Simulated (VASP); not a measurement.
Set up this calculation in VASP 6.6.1, as the native input.

| Item | Value |
| --- | --- |
| Task | single point |
| Functional | PBE |
| Potentials or basis | VASP PAW PBE potentials, release 64 (In_d, Sb, Se) |
| Cutoff | 520 eV |
| k mesh | 6 × 6 × 10 |
| Occupations | gaussian, width 0.1 eV |
| Spin | no spin polarisation |
| Dipole correction | no |
| Further INCAR settings | ALGO = Normal; EDIFF = 1e-06; NBANDS = 34 |

The structure of In2SbSe3 lies in POSCAR:

```
In2SbSe3
1.0
    7.3637262462      0.0000000033      0.0000000000
   -3.6818631260      6.3771739941      0.0000000000
    0.0000000000      0.0000000000      3.6392625672
In Sb Se
2 1 3
Direct
    0.3333333333      0.6666666667      0.0000000000
    0.6666666667      0.3333333333      0.0000000000
    0.0000000000      0.0000000000      0.0000000000
    0.5000000000      0.0000000000      0.5000000000
    0.0000000000      0.5000000000      0.5000000000
    0.5000000000      0.5000000000      0.5000000000
```

The cell was generated, and may not be a known phase.

The input as run:

INCAR

```
SYSTEM = In2SbSe3
PREC     = Accurate       ! precision mode
ENCUT    = 520            ! plane-wave cutoff, eV
EDIFF    = 1E-6           ! SCF threshold, eV
ISMEAR   = 0              ! smearing method
SIGMA    = 0.1            ! smearing width, eV
LREAL    = .False.        ! projectors in reciprocal space
LASPH    = .True.         ! aspherical terms in the spheres
NELM     = 100            ! most SCF steps
ALGO     = Normal         ! electronic algorithm
ISIF     = 2              ! what is computed and relaxed
LWAVE    = .False.        ! write WAVECAR
LCHARG   = .True.         ! write CHGCAR
GGA      = PE             ! functional
LELF     = .True.         ! ELF
LVHAR    = .True.       
NBANDS   = 34             ! bands
```

KPOINTS

```
regular mesh
0
Gamma
  6 6 10
  0 0 0
```

Potentials or basis: VASP PAW PBE potentials, release 64 (In_d, Sb, Se).

The run is started by

```bash
$ cat potpaw_PBE.64/In_d/POTCAR potpaw_PBE.64/Sb/POTCAR potpaw_PBE.64/Se/POTCAR > POTCAR
$ mpirun -np 1 vasp_std > vasp.out
```

Results of the run:

| Item | Value |
| --- | --- |
| Pressure | 0.1 GPa |
| Band gap on the k mesh | zero (an odd number of electrons rules out a gap without spin polarisation) |

Caveat: spin-orbit coupling is left out, which moves the levels of the heavy elements; an odd number of electrons without spin polarisation forces a metal; a magnetic or distorted state may lie lower.

Run time: 2.3 min on 1 thread of Intel(R) Xeon(R) 6975P-C (Granite Rapids) (shared host), peak memory 0.42 GiB.
